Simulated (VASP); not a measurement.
Set up this calculation in VASP 6.6.1, as the native input.

* Task: single point
* Functional: PBEsol
* Dispersion: D3(BJ)
* Potentials or basis: VASP PAW PBE potentials, release 64 (Li_sv)
* Cutoff: 750 eV
* k mesh: 16 × 16 × 16
* Occupations: gaussian, width 0.1 eV
* Spin: no spin polarisation
* Dipole correction: no
* Further INCAR settings: ALGO = Normal; EDIFF = 1e-06; NBANDS = 8

The structure of Li lies in POSCAR:

```
Li
1.0
    0.0000000000      1.8977081253      1.8977081253
    1.8977081253      0.0000000000      1.8977081253
    1.8977081253      1.8977081253      0.0000000000
Li
1
Direct
    0.0000000000      0.0000000000      0.0000000000
```

This isn't the form of Li at room conditions, which is bcc.

The input as run:

INCAR

```
ALGO = Normal
EDIFF = 1E-6
ENCUT = 750
GGA = PS
GGA_COMPAT = F
ISIF = 2
ISMEAR = 0
IVDW = 12
LASPH = T
LCHARG = T
LELF = T
LREAL = F
LVHAR = T
LWAVE = F
NBANDS = 8
NELM = 120
PREC = Accurate
SIGMA = 0.1
```

KPOINTS

```
k-points
0
Gamma
  16 16 16
```

Potentials or basis: VASP PAW PBE potentials, release 64 (Li_sv).

Run with:

```bash
$ cat potpaw_PBE.64/Li_sv/POTCAR > POTCAR
$ mpirun -np 1 vasp_std > vasp.out
```

Results of the run:

The pressure is 7.3 GPa and the band gap on the k mesh is zero (an odd number of electrons rules out a gap without spin polarisation). The dispersion energy per atom is -0.224 eV.

Caveat: the cell stands under pressure; the PAW data sets were made with another functional, which shifts forces and pressure a little.

It took 9.7 s on 1 thread of Intel Xeon 8481C, on a shared host, peak memory 0.15 GiB.
